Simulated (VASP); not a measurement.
# ZnS (Imm2) in VASP: single point with HSE06

Aim: the single point of ZnS with HSE06.

All numbers are computed with VASP 6.6.1; they aren't measurements. Logs are shortened: lines on timing, memory, paths and dates and some standing lists are left out, and cuts for length are marked.

### Step 1. The cell of the first run

The structure is orthorhombic, space group Imm2 (No. 44). The conventional cell has a = 3.755 Å, b = 3.865 Å, c = 5.388 Å, α = 90.00°, β = 90.00°, γ = 90.00°. Zn (site symmetry mm2) has 4 S at 2.33 to 2.34 Å within 3.1 Å. S (site symmetry mm2) has 4 Zn at 2.33 to 2.34 Å within 3.1 Å.

### Step 2. Single point, HSE06 (shear xy strain -2.9%)

File POSCAR:

```
ZnS
1.0
   -0.0390643855      2.6940955541      2.6940955541
    2.6940955541     -0.0390643855      2.6940955541
    2.6550311686      2.6550311686      0.0000000000
Zn S
1 1
Direct
    0.2525976375      0.2525976375      0.2474023625
   -0.0025976375     -0.0025976375      0.0025976375
```

File INCAR.step1:

```
PREC = Accurate
ENCUT = 520
EDIFF = 1E-5
ISMEAR = 0
SIGMA = 0.01
LREAL = F
LASPH = T
NELM = 60
ALGO = Normal
ISIF = 2
LWAVE = T
GGA = PE
NBANDS = 16
KPAR = 2
```

File INCAR.step2:

```
PREC = Accurate
ENCUT = 520
EDIFF = 1E-7
ISMEAR = 0
SIGMA = 0.01
LREAL = F
LASPH = T
NELM = 60
ALGO = Normal
ISIF = 2
LWAVE = F
LCHARG = T
GGA = PE
LHFCALC = T
HFSCREEN = 0.2079
PRECFOCK = Normal
LVHAR = T
ISTART = 1
NBANDS = 16
KPAR = 2
```

File KPOINTS:

```
regular mesh
0
Gamma
  6 6 6
```

Potentials or basis: VASP PAW PBE potentials, release 64 (Zn, S).

Launch:

```console
$ cat potpaw_PBE.64/Zn/POTCAR potpaw_PBE.64/S/POTCAR > POTCAR
$ cp INCAR.step1 INCAR
$ mpirun -np 2 vasp_std > vasp.out
$ cp INCAR.step2 INCAR
$ mpirun -np 2 vasp_std > vasp.out
```

OUTCAR:

```text
PREC = Accurate
   ENCUT = 520
   EDIFF = 1E-7
   ISMEAR = 0
   LREAL = F
   LASPH = T
   NELM = 60
   ISIF = 2
   GGA = PE
   LHFCALC = T
   HFSCREEN = 0.2079
   PRECFOCK = Normal
   ISTART = 1

 ion  position               nearest neighbor table
   1  0.253  0.253  0.247-   2 2.33   2 2.33   2 2.34   2 2.34
   2  0.997  0.997  0.003-   1 2.33   1 2.33   1 2.34   1 2.34

  LATTYP: Found a body centered orthorhombic cell.
 ALAT       =     3.7547810872
 B/A-ratio  =     1.0294266869
 C/A-ratio  =     1.4350213723

  Lattice vectors:

 A1 = (   0.0390643855,  -2.6940955541,  -2.6940955541)
 A2 = (  -0.0390643855,   2.6940955541,  -2.6940955541)
 A3 = (   2.6940955541,  -0.0390643855,   2.6940955541)

Analysis of symmetry for initial positions (statically):
=====================================================================
 Subroutine PRICEL returns:
 Original cell was already a primitive cell.

 Routine SETGRP: Setting up the symmetry group for a
 body centered orthorhombic supercell.

 Subroutine GETGRP returns: Found  4 space group operations
 (whereof  4 operations were pure point group operations)
 out of a pool of  8 trial point group operations.

The static configuration has the point symmetry C_2v.

Analysis of symmetry for dynamics (positions and initial velocities):
=====================================================================
 Subroutine PRICEL returns:
 Original cell was already a primitive cell.

 Routine SETGRP: Setting up the symmetry group for a
 body centered orthorhombic supercell.

 Subroutine GETGRP returns: Found  4 space group operations
 (whereof  4 operations were pure point group operations)
 out of a pool of  8 trial point group operations.

The dynamic configuration has the point symmetry C_2v.

 Subroutine INISYM returns: Found  4 space group operations
 (whereof  4 operations are pure point group operations),
 and found     1 'primitive' translations

----------------------------------------------------------------------------------------

                                     Primitive cell

  volume of cell :      39.1001

  direct lattice vectors                    reciprocal lattice vectors
[... 84 lines left out ...]
   LASPH  =      T    aspherical Exc in radial PAW
   ENCUT  =  520.0 eV  38.22 Ry    6.18 a.u.   7.08  7.08  6.98*2*pi/ulx,y,z
   NELM   =     60;   NELMIN=  2; NELMDL=  0     # of ELM steps
   EDIFF  = 0.1E-06   stopping-criterion for ELM
   LREAL  =      F    real-space projection
   EDIFFG = 0.1E-05   stopping-criterion for IOM
   NSW    =      0    number of steps for IOM
   IBRION =     -1    ionic relax: 0-MD 1-quasi-New 2-CG
   NFREE  =      0    steps in history (QN), initial steepest desc. (CG)
   ISIF   =      2    stress and relaxation
   ISYM   =      3    0-nonsym 1-usesym 2-fastsym
   POTIM  = 0.5000    time-step for ionic-motion
   TEBEG  =    0.0;   TEEND  =   0.0 temperature during run
   PSTRESS=    0.0 pullay stress
   NELECT =      18.0000    total number of electrons
   NUPDOWN=      -1.0000    fix difference up-down
   EMIN   =  10.00;   EMAX   =-10.00  energy-range for DOS
   EFERMI =   0.00;   METHOD = LEGACY
   ISMEAR =     0;   SIGMA  =   0.01  broadening in eV -4-tet -1-fermi 0-gaus
   EFERMI_NEDOS =   21; number of points for ismear=-14 and -15
   IALGO  =     38    algorithm
   IMIX   =      1    mixing-type and parameters
     AMIX     =   0.40;   BMIX     =  1.00
     AMIX_MAG =   1.60;   BMIX_MAG =  1.00
  volume/ion in A,a.u.               =      19.55       131.93
  Fermi-wavevector in a.u.,A,eV,Ry     =   1.264076  2.388757 21.740581  1.597888
  Thomas-Fermi vector in A             =   2.397400
   LORBIT       =      0    0 simple, 1 ext, 2 COOP (PROOUT), +10 PAW based schemes
   GGA     = PE    functional components
   LHFCALC =     T    Hartree Fock is set to
   PRECFOCK=normal    Normal, Fast or Accurate (Low or Medium for compatibility)
   ENCUT4O =  -1.0   cutoff for four orbital integrals eV
   NKREDX  =     1    reduce k-point grid by
   NKREDY  =     1    reduce k-point grid by
   NKREDZ  =     1    reduce k-point grid by
   AEXX    =    0.2500 exact exchange contribution
   HFSCREEN=    0.2079 screening length (either q_TF or 0.3 A-1)
   HFSCREENC=   0.2079 screening length for correlation (either q_TF or 0.3 A-1)
   ENCUTFOCK=  -1.0 apply spherical cutoff to Coloumb kernel
   IVDW    =     0    specifies the selected vdW correction
   LEPSILON=     F    determine dielectric tensor
   LRPA    =     F    only Hartree local field effects (RPA)
 non-spin polarized calculation
 Gauss-broadening in eV      SIGMA  =   0.01
  energy-cutoff  :      520.00
  volume of cell :       39.10
 maximum number of plane-waves:      1064
  NGX = 24; NGY = 24; NGZ = 24

 number of electron      18.0000000 magnetization

 Free energy of the ion-electron system (eV)
  ---------------------------------------------------
  ext. energy  EPLUGINS =         0.00000000
  ---------------------------------------------------
  free energy    TOTEN  =        -8.36429593 eV

  energy without entropy =       -8.36429593  energy(sigma->0) =       -8.36429593

 E-fermi :   1.6573     XC(G=0):  -8.0057

 val. band max:        1.5512026616   @ k =   0.0000   0.0000   0.0000
 cond. band min:       4.8205629147   @ k =   0.0000   0.0000   0.0000
 fundamental gap:      3.2693602531
 Fermi energy:         1.6572907819

 k-point     1 :       0.0000    0.0000    0.0000
  band No.  band energies     occupation
      1     -12.9206      2.00000
      2      -6.4186      2.00000
      3      -6.4131      2.00000
      4      -6.4057      2.00000
      5      -5.9594      2.00000
      6      -5.9586      2.00000
[... 433 lines left out ...]
      3      -6.1412      2.00000
      4      -6.1070      2.00000
      5      -5.9095      2.00000
      6      -5.7027      2.00000
[... 8 lines left out ...]
     15      16.7224      0.00000
     16      18.0570      0.00000

 [... further k-points ...]
[... 5 lines left out ...]
  --------------------------------------------------------------------------------------
  -------------------------------------------------------------------------------------
  Total        0.4047120      0.4047120      0.3999361      0.3495665      0.0000000      0.0000000
  in kB       16.5836058     16.5836058     16.3879084     14.3239475      0.0000000      0.0000000
  external PRESSURE =      16.5183733 kB  Pullay stress =       0.0000000 kB

 VOLUME and BASIS-vectors are now :
 -----------------------------------------------------------------------------
  energy-cutoff  :      520.00
  volume of cell :       39.10
      direct lattice vectors                 reciprocal lattice vectors
    -0.039064385  2.694095554  2.694095554    -0.182938434  0.182938434  0.185591042
     2.694095554 -0.039064385  2.694095554     0.182938434 -0.182938434  0.185591042
     2.655031169  2.655031169  0.000000000     0.188321706  0.188321706 -0.185591042

 POSITION                                       TOTAL-FORCE (eV/Angst)
 -----------------------------------------------------------------------------------
      1.32752      1.32752      1.36104        -0.000000     -0.000000      0.005726
      2.65503      2.65503      5.37419         0.000000      0.000000     -0.005726
 -----------------------------------------------------------------------------------
    total drift:                               -0.000003     -0.000003      0.000021

  FREE ENERGIE OF THE ION-ELECTRON SYSTEM (eV)
  ---------------------------------------------------
  free  energy   TOTEN  =        -8.3642959252 eV

  energy  without entropy=       -8.3642959252  energy(sigma->0) =       -8.36429593
```

Wall time 80 min (2 MPI ranks of Intel Xeon Platinum 8259CL at 2.50GHz (Skylake/Cascade Lake), shared host); peak memory 0.28 GiB.

Results:

```
Free energy            : -8.3643 eV
Pressure               : 1.7 GPa
Largest force          : 0.006 eV/Å
Band gap on the k mesh : 3.27 eV
```

Forces in eV/Å, atoms in the order of the input:
```
Zn   0.000  0.000  0.006
S    0.000  0.000 -0.006
```

Levels at points of the mesh, in eV from the valence-band top:
| k point | band 5 | band 6 | band 7 | band 8 | band 9 | band 10 | band 11 | band 12 | band 13 | band 14 |
| --- | --- | --- | --- | --- | --- | --- | --- | --- | --- | --- |
| (0.00, 0.00, 0.00) | -7.51 | -7.51 | -0.16 | -0.09 | 0.00 | 3.27 | 7.39 | 7.61 | 7.80 | 13.12 |
| (0.50, 0.00, 0.00) | -7.48 | -7.29 | -5.78 | -1.01 | -0.91 | 4.59 | 8.14 | 8.23 | 10.13 | 13.60 |
| (0.50, 0.50, 0.00) | -7.44 | -7.23 | -5.12 | -2.62 | -2.30 | 4.21 | 5.24 | 12.54 | 13.68 | 13.68 |
| (0.00, 0.00, 0.50) | -7.48 | -7.25 | -5.71 | -1.11 | -1.02 | 4.36 | 7.96 | 8.04 | 10.17 | 13.58 |
| (0.50, 0.00, 0.50) | -7.44 | -7.23 | -5.11 | -2.47 | -2.46 | 4.27 | 5.17 | 12.47 | 13.65 | 13.74 |

Caveat: the cell differs from its parent crystal (shear xy strain -2.9%); the PAW data sets were made with another functional, which shifts forces and pressure a little.
